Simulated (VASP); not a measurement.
# Ta4Ge (P6/mmm) in VASP: single point with PBE

Aim: the single point of Ta4Ge with PBE.

Program: VASP 6.6.1. These are calculated values, not measurements. Logs are shortened: lines on timing, memory, paths and dates and some standing lists are left out, and cuts for length are marked.

## (1) The cell of the first run

The structure is hexagonal, space group P6/mmm (No. 191). Conventional cell: a = 7.549 Å, b = 7.549 Å, c = 4.731 Å, α = 90.00°, β = 90.00°, γ = 120.00°. Within 3.7 Å of Ta (site symmetry mm2) lie 7 Ta at 2.72 to 3.65 Å and 2 Ge at 2.84 Å. Ta (site symmetry 6/mmm) has 8 Ta at 2.37 to 2.79 Å within 3.1 Å. Ta (site symmetry 6/mmm) has 2 Ta at 2.37 Å within 3.1 Å. Ge (site symmetry -6m2) has 6 Ta at 2.84 Å within 3.7 Å.

The cell was generated, and may not be a known phase.

## (2) Single point, PBE

File INCAR:

```
SYSTEM = Ta4Ge
  ALGO = Normal
  EDIFF = 1E-6
  ENCUT = 500
  GGA = PE
  GGA_COMPAT = .False.
  ISIF = 2
  ISMEAR = 0
  LASPH = .True.
  LCHARG = .False.
  LREAL = .False.
  LWAVE = .False.
  NBANDS = 69
  NELM = 120
  PREC = Accurate
  SIGMA = 0.2
```

File KPOINTS:

```
k-points
0
Gamma
  3 3 3
  0 0 0
```

File POSCAR:

```
Ta4Ge
1.0
    7.5490209757      0.0000000038      0.0000000000
   -3.7745104911      6.5376439368      0.0000000000
    0.0000000000      0.0000000000      4.7311423999
Ta Ge
8 2
Direct
    0.7869191826      0.5738383653      0.0000000000
    0.4261616347      0.2130808174      0.0000000000
    0.7869191826      0.2130808174      0.0000000000
    0.2130808174      0.4261616347      0.0000000000
    0.5738383653      0.7869191826      0.0000000000
    0.2130808174      0.7869191826      0.0000000000
    0.0000000000      0.0000000000      0.0000000000
    0.0000000000      0.0000000000      0.5000000000
    0.3333333333      0.6666666667      0.5000000000
    0.6666666667      0.3333333333      0.5000000000
```

Potentials or basis: VASP PAW PBE potentials, release 64 (Ta_pv, Ge_d).

On the command line:

```console
> cat potpaw_PBE.64/Ta_pv/POTCAR potpaw_PBE.64/Ge_d/POTCAR > POTCAR
> mpirun -np 1 vasp_std > vasp.out
```

OUTCAR:

```text
SYSTEM = Ta4Ge
   EDIFF = 1E-6
   ENCUT = 500
   GGA = PE
   ISIF = 2
   ISMEAR = 0
   LASPH = .True.
   LREAL = .False.
   NELM = 120
   PREC = Accurate

 ion  position               nearest neighbor table
   1  0.787  0.574  0.000-   3 2.72   2 2.72   5 2.79   7 2.79   6 2.79  10 2.84  10 2.84
   2  0.426  0.213  0.000-   3 2.72   1 2.72   4 2.79   7 2.79   6 2.79  10 2.84  10 2.84
   3  0.787  0.213  0.000-   2 2.72   1 2.72   7 2.79   4 2.79   5 2.79  10 2.84  10 2.84
   4  0.213  0.426  0.000-   6 2.72   5 2.72   2 2.79   7 2.79   3 2.79   9 2.84   9 2.84
   5  0.574  0.787  0.000-   6 2.72   4 2.72   1 2.79   7 2.79   3 2.79   9 2.84   9 2.84
   6  0.213  0.787  0.000-   5 2.72   4 2.72   7 2.79   1 2.79   2 2.79   9 2.84   9 2.84
   7  0.000  0.000  0.000-   8 2.37   8 2.37   2 2.79   5 2.79   4 2.79   1 2.79   3 2.79   6 2.79

   8  0.000  0.000  0.500-   7 2.37   7 2.37
   9  0.333  0.667  0.500-   6 2.84   6 2.84   5 2.84   5 2.84   4 2.84   4 2.84
  10  0.667  0.333  0.500-   3 2.84   3 2.84   2 2.84   2 2.84   1 2.84   1 2.84

  LATTYP: Found a hexagonal cell.
 ALAT       =     7.5490209757
 C/A-ratio  =     0.6267226459

  Lattice vectors:

 A1 = (   7.5490209757,   0.0000000038,   0.0000000000)
 A2 = (  -3.7745104911,   6.5376439368,   0.0000000000)
 A3 = (   0.0000000000,   0.0000000000,   4.7311423999)

Analysis of symmetry for initial positions (statically):
=====================================================================
 Subroutine PRICEL returns:
 Original cell was already a primitive cell.

 Routine SETGRP: Setting up the symmetry group for a
 hexagonal supercell.

 Subroutine GETGRP returns: Found 24 space group operations
 (whereof 24 operations were pure point group operations)
 out of a pool of 24 trial point group operations.

The static configuration has the point symmetry D_6h.

Analysis of symmetry for dynamics (positions and initial velocities):
=====================================================================
 Subroutine PRICEL returns:
 Original cell was already a primitive cell.

 Routine SETGRP: Setting up the symmetry group for a
 hexagonal supercell.

 Subroutine GETGRP returns: Found 24 space group operations
 (whereof 24 operations were pure point group operations)
 out of a pool of 24 trial point group operations.

The dynamic configuration has the point symmetry D_6h.

 Subroutine INISYM returns: Found 24 space group operations
 (whereof 24 operations are pure point group operations),
 and found     1 'primitive' translations

----------------------------------------------------------------------------------------

                                     Primitive cell

  volume of cell :     233.4952

  direct lattice vectors                    reciprocal lattice vectors
     7.549020976  0.000000004  0.000000000     0.132467508  0.076480152  0.000000000
    -3.774510491  6.537643937  0.000000000    -0.000000000  0.152960303  0.000000000
     0.000000000  0.000000000  4.731142400     0.000000000  0.000000000  0.211365441

  length of vectors
     7.549020976  7.549020976  4.731142400     0.152960303  0.152960303  0.211365441

  position of ions in fractional coordinates (direct lattice)
     0.786919183  0.573838365  0.000000000
     0.426161635  0.213080817  0.000000000
     0.786919183  0.213080817  0.000000000
     0.213080817  0.426161635  0.000000000
     0.573838365  0.786919183  0.000000000
     0.213080817  0.786919183  0.000000000
     0.000000000  0.000000000  0.000000000
     0.000000000  0.000000000  0.500000000
     0.333333333  0.666666667  0.500000000
     0.666666667  0.333333333  0.500000000

  ion indices of the primitive-cell ions
   primitive index   ion index
                 1           1
                 2           2
                 3           3
                 4           4
                 5           5
                 6           6
                 7           7
                 8           8
                 9           9
                10          10

----------------------------------------------------------------------------------------

 KPOINTS: k-points

Automatic generation of k-mesh.
 Grid dimensions read from file:
 generate k-points for:    3    3    3

 Generating k-lattice:

  Cartesian coordinates                     Fractional coordinates (reciprocal lattice)
     0.044155836  0.025493384  0.000000000     0.333333333  0.000000000  0.000000000
    -0.000000000  0.050986768  0.000000000     0.000000000  0.333333333  0.000000000
     0.000000000  0.000000000  0.070455147     0.000000000  0.000000000  0.333333333

  Length of vectors
     0.050986768  0.050986768  0.070455147

  Shift w.r.t. Gamma in fractional coordinates (k-lattice)
     0.000000000  0.000000000  0.000000000

 Subroutine IBZKPT returns following result:
 ===========================================

 Found      6 irreducible k-points:

 Following reciprocal coordinates:
            Coordinates               Weight
  0.000000  0.000000  0.000000      1.000000
  0.333333  0.000000  0.000000      6.000000
  0.333333  0.333333  0.000000      2.000000
  0.000000  0.000000  0.333333      2.000000
  0.333333  0.000000  0.333333     12.000000
  0.333333  0.333333  0.333333      4.000000
   k-points           NKPTS =      6   k-points in BZ     NKDIM =      6   number of bands    NBANDS=     69
   number of dos      NEDOS =    301   number of ions     NIONS =     10
   total plane-waves  NPLWV = 112896
   dimension x,y,z NGX =    56 NGY =   56 NGZ =   36
   dimension x,y,z NGXF=   112 NGYF=  112 NGZF=   72
   ions per type =               8   2
   NGX,Y,Z   is equivalent  to a cutoff of  12.33, 12.33, 12.65 a.u.
   NGXF,Y,Z  is equivalent  to a cutoff of  24.66, 24.66, 25.30 a.u.
 SYSTEM =  Ta4Ge
   PREC   = accura    normal or accurate (medium, high low for compatibility)
   ISTART =      0    job   : 0-new  1-cont  2-samecut
   ICHARG =      2    charge: 1-file 2-atom 10-const
   ISPIN  =      1    spin polarized calculation?
   LNONCOLLINEAR =      F non collinear calculations
   LSORBIT =      F    spin-orbit coupling
   LASPH  =      T    aspherical Exc in radial PAW
   ENCUT  =  500.0 eV  36.75 Ry    6.06 a.u.  13.76 13.76  8.63*2*pi/ulx,y,z
   NELM   =    120;   NELMIN=  2; NELMDL= -5     # of ELM steps
   EDIFF  = 0.1E-05   stopping-criterion for ELM
   LREAL  =      F    real-space projection
   EDIFFG = 0.1E-04   stopping-criterion for IOM
   NSW    =      0    number of steps for IOM
   IBRION =     -1    ionic relax: 0-MD 1-quasi-New 2-CG
   NFREE  =      0    steps in history (QN), initial steepest desc. (CG)
   ISIF   =      2    stress and relaxation
   ISYM   =      2    0-nonsym 1-usesym 2-fastsym
   POTIM  = 0.5000    time-step for ionic-motion
   TEBEG  =    0.0;   TEEND  =   0.0 temperature during run
   PSTRESS=    0.0 pullay stress
   NELECT =     116.0000    total number of electrons
   NUPDOWN=      -1.0000    fix difference up-down
   EMIN   =  10.00;   EMAX   =-10.00  energy-range for DOS
   EFERMI =   0.00;   METHOD = LEGACY
   ISMEAR =     0;   SIGMA  =   0.20  broadening in eV -4-tet -1-fermi 0-gaus
   EFERMI_NEDOS =   21; number of points for ismear=-14 and -15
   IALGO  =     38    algorithm
   IMIX   =      4    mixing-type and parameters
     AMIX     =   0.40;   BMIX     =  1.00
     AMIX_MAG =   1.60;   BMIX_MAG =  1.00
  volume/ion in A,a.u.               =      23.35       157.57
  Fermi-wavevector in a.u.,A,eV,Ry     =   1.296587  2.450193 22.873254  1.681137
  Thomas-Fermi vector in A             =   2.428033
   LORBIT       =      0    0 simple, 1 ext, 2 COOP (PROOUT), +10 PAW based schemes
   GGA     = PE    functional components
   LHFCALC =     F    Hartree Fock is set to
   AEXX    =    0.0000 exact exchange contribution
   IVDW    =     0    specifies the selected vdW correction
   LEPSILON=     F    determine dielectric tensor
   LRPA    =     F    only Hartree local field effects (RPA)
 non-spin polarized calculation
 Gauss-broadening in eV      SIGMA  =   0.20
  energy-cutoff  :      500.00
  volume of cell :      233.50
 maximum number of plane-waves:      5963
 NGX is ok and might be reduce to    56

 number of electron     116.0000021 magnetization

 Free energy of the ion-electron system (eV)
  ---------------------------------------------------
  ext. energy  EPLUGINS =         0.00000000
  ---------------------------------------------------
  free energy    TOTEN  =       -91.87077135 eV

  energy without entropy =      -91.60492266  energy(sigma->0) =      -91.73784700

 E-fermi :   3.6927     XC(G=0): -10.8213

 val. band max:        3.6601303484   @ k =   0.3333   0.3333   0.0000
 cond. band min:       3.7144113001   @ k =   0.3333   0.0000   0.0000
 fundamental gap:      0.0542809516
 Fermi energy:         3.6927456712

 k-point     1 :       0.0000    0.0000    0.0000
  band No.  band energies     occupation
      1     -32.0630      2.00000
      2     -31.2295      2.00000
      3     -31.1014      2.00000
      4     -31.1014      2.00000
      5     -30.9075      2.00000
      6     -30.8956      2.00000
[... 61 lines left out ...]
     68       5.5585      0.00000
     69       5.9846      0.00000

 k-point     2 :       0.3333    0.0000    0.0000
  band No.  band energies     occupation
      1     -32.0629      2.00000
      2     -31.2890      2.00000
      3     -31.1102      2.00000
      4     -31.0785      2.00000
      5     -31.0435      2.00000
      6     -31.0336      2.00000
[... 61 lines left out ...]
     68       5.8235      0.00000
     69       6.0485      0.00000

 k-point     3 :       0.3333    0.3333    0.0000
  band No.  band energies     occupation
      1     -32.0629      2.00000
      2     -31.2231      2.00000
      3     -31.2231      2.00000
      4     -31.1279      2.00000
      5     -31.0378      2.00000
      6     -31.0378      2.00000
[... 205 lines left out ...]
     68       5.7825      0.00000
     69       5.8610      0.00000

 k-point     6 :       0.3333    0.3333    0.3333
  band No.  band energies     occupation
      1     -31.3350      2.00000
      2     -31.1983      2.00000
      3     -31.1983      2.00000
      4     -31.1276      2.00000
      5     -31.0266      2.00000
      6     -31.0266      2.00000
[... 61 lines left out ...]
     68       5.8841      0.00000
     69       5.9521      0.00000

------------------------ aborting loop because EDIFF is reached ----------------------------------------

  FORCE on cell =-STRESS in cart. coord.  units (eV):
  Direction    XX          YY          ZZ          XY          YZ          ZX
  --------------------------------------------------------------------------------------
  -------------------------------------------------------------------------------------
  Total       -0.2302729     -0.2302729      0.0053514     -0.0000000      0.0000000      0.0000000
  in kB       -1.5800667     -1.5800667      0.0367198     -0.0000000      0.0000000      0.0000000
  external PRESSURE =      -1.0411379 kB  Pullay stress =       0.0000000 kB

 VOLUME and BASIS-vectors are now :
 -----------------------------------------------------------------------------
  energy-cutoff  :      500.00
  volume of cell :      233.50
      direct lattice vectors                 reciprocal lattice vectors
     7.549020976  0.000000004  0.000000000     0.132467508  0.076480152  0.000000000
    -3.774510491  6.537643937  0.000000000    -0.000000000  0.152960303  0.000000000
     0.000000000  0.000000000  4.731142400     0.000000000  0.000000000  0.211365441

 POSITION                                       TOTAL-FORCE (eV/Angst)
 -----------------------------------------------------------------------------------
      3.77451      3.75155      0.00000        -0.000000      0.019337      0.000000
      2.41283      1.39305      0.00000        -0.016746     -0.009668      0.000000
      5.13619      1.39305      0.00000         0.016746     -0.009668     -0.000000
     -0.00000      2.78609      0.00000         0.000000     -0.019337     -0.000000
      1.36168      5.14460      0.00000         0.016746      0.009668     -0.000000
     -1.36168      5.14460      0.00000        -0.016746      0.009668      0.000000
      0.00000      0.00000      0.00000        -0.000000      0.000000      0.000000
      0.00000      0.00000      2.36557        -0.000000      0.000000      0.000000
     -0.00000      4.35843      2.36557        -0.000000      0.000000      0.000000
      3.77451      2.17921      2.36557         0.000000      0.000000      0.000000
 -----------------------------------------------------------------------------------
    total drift:                                0.000000     -0.000000      0.000000

  FREE ENERGIE OF THE ION-ELECTRON SYSTEM (eV)
  ---------------------------------------------------
  free  energy   TOTEN  =       -91.8707713537 eV

  energy  without entropy=      -91.6049226558  energy(sigma->0) =      -91.73784700
```

Wall time 2.5 min (1 thread of Intel Xeon 8481C, shared host); peak memory 0.35 GiB.

What came out:

```yaml
Free_energy: -91.8708 eV
Pressure: -0.1 GPa
Largest_force: 0.019 eV/Å
Band_gap_on_the_k_mesh: zero (bands 58 and 59 overlap by 0.42 eV)
```

Forces on the atoms (eV/Å):
```
Ta   0.000  0.019  0.000
Ta  -0.017 -0.010  0.000
Ta   0.017 -0.010  0.000
Ta   0.000 -0.019  0.000
Ta   0.017  0.010  0.000
Ta  -0.017  0.010  0.000
Ta   0.000  0.000  0.000
Ta   0.000  0.000  0.000
Ge   0.000  0.000  0.000
Ge   0.000  0.000  0.000
```

Levels at points of the mesh, in eV from the Fermi level:
```
           k point  band 53  band 54  band 55  band 56  band 57  band 58  band 59  band 60  band 61  band 62
(0.00, 0.00, 0.00)    -1.04    -0.89    -0.89     0.16     0.16     0.28     0.70     0.70     0.73     0.75
```

Caveat: the k points lie up to 0.44 Å⁻¹ apart; spin-orbit coupling is left out, which moves the levels of the heavy elements.

The gap in the log of VASP goes by the Fermi energy; the results here count the filled bands.